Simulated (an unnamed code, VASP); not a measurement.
# Two plane-wave programs on WSe2

```
Se W
1.0
     3.28549    0.00000    0.00000
    -1.64275    2.84532    0.00000
     0.00000    0.00000   24.23865
Se W
4 2
Direct
  0.33333 0.66667 0.18565
  0.33333 0.66667 0.32466
  0.00000 0.00000 0.49010
  0.00000 0.00000 0.62910
  0.66667 0.33333 0.25516
  0.66667 0.33333 0.55960
```

Alike in both runs: task single point; functional PBE; dispersion D3(BJ); k mesh 9 × 9 × 1; occupations gaussian, width 0.05 eV; no spin polarisation.

|  | VASP | unnamed code |
| --- | --- | --- |
| version | VASP 6.6.1 | unnamed code |
| potentials or method | VASP PAW PBE potentials, release 64 (Se, W_sv) | scalar-relativistic, plane waves, PAW |
| plane-wave cutoff (eV) | 520 | 420 |
| valence electrons in the cell | 52 | 92 |

The unnamed code gave:

| Property | Result |
| --- | --- |
| gap on the k mesh at the Fermi level (eV) | 1.61 |
| least direct gap on the mesh (eV) | 1.67 |
| rms of the force components (eV/Å) | 0.030 |

Question: Estimate VASP's values.

Answer: gap on the k mesh at the Fermi level (eV): 1.61; least direct gap on the mesh (eV): 1.67; rms of the force components (eV/Å): 0.047.

VASP's potentials hold 52 valence electrons a cell and the unnamed code's 92, so a difference there can come from the potentials and not from the codes.

Neither program's run includes spin-orbit coupling.

Cost of the runs:

- unnamed code: 18 s of wall time on 2 threads of an Arm Neoverse N1, started by `dft run input.yaml --threads 2 --pin off --max-ram 6144MiB --backend cpu --events-out ev --progress --plain --runs-dir out`.

Each time is that of a single run on a host shared with other jobs, which can slow it. A run may also have computed things that aren't shown. The unnamed code was a development build. These times show the scale of the cost.
